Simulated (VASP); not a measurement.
Wanted: the native input for a VASP 6.6.1 run.

```
Task                   : single point
Functional             : PBE
Potentials or basis    : VASP PAW PBE potentials, release 64 (Mg_sv, O)
Cutoff                 : 840 eV
k mesh                 : 9 × 9 × 9
Occupations            : fermi-dirac, width 0.0005 eV
Spin                   : no spin polarisation
Dipole correction      : no
Further INCAR settings : ALGO = Normal; EDIFF = 1e-06; NBANDS = 15
```

The structure of MgO lies in POSCAR:

```
MgO
1.0
    0.0000000000      2.1285000000      2.1285000000
    2.1285000000      0.0000000000      2.1285000000
    2.1285000000      2.1285000000      0.0000000000
Mg O
1 1
Direct
    0.0000000000      0.0000000000      0.0000000000
    0.5000000000      0.5000000000      0.5000000000
```

The input as run:

INCAR

```
PREC     = Accurate       # precision mode
ENCUT    = 840            # plane-wave cutoff, eV
EDIFF    = 1E-6           # SCF threshold, eV
ISMEAR   = -1             # smearing method
SIGMA    = 5E-4           # smearing width, eV
LREAL    = F              # projectors in reciprocal space
LASPH    = T              # aspherical terms in the spheres
NELM     = 120            # most SCF steps
ALGO     = Normal         # electronic algorithm
ISIF     = 2              # what is computed and relaxed
LWAVE    = F              # write WAVECAR
LCHARG   = F              # write CHGCAR
GGA      = PE             # functional
NBANDS   = 15             # bands
GGA_COMPAT= F
```

KPOINTS

```
Automatic mesh
0
Gamma
  9 9 9
```

Potentials or basis: VASP PAW PBE potentials, release 64 (Mg_sv, O).

The run is started by

```sh
$ cat potpaw_PBE.64/Mg_sv/POTCAR potpaw_PBE.64/O/POTCAR > POTCAR
$ mpirun -np 1 vasp_std > vasp.out
```

It gave:

- Pressure: -0.3 GPa
- Band gap on the k mesh: 4.44 eV

Wall time 12 s on 1 thread of AMD EPYC 9R45 96-Core Processor (Zen 5), with other jobs on the host, peak memory 0.13 GiB.
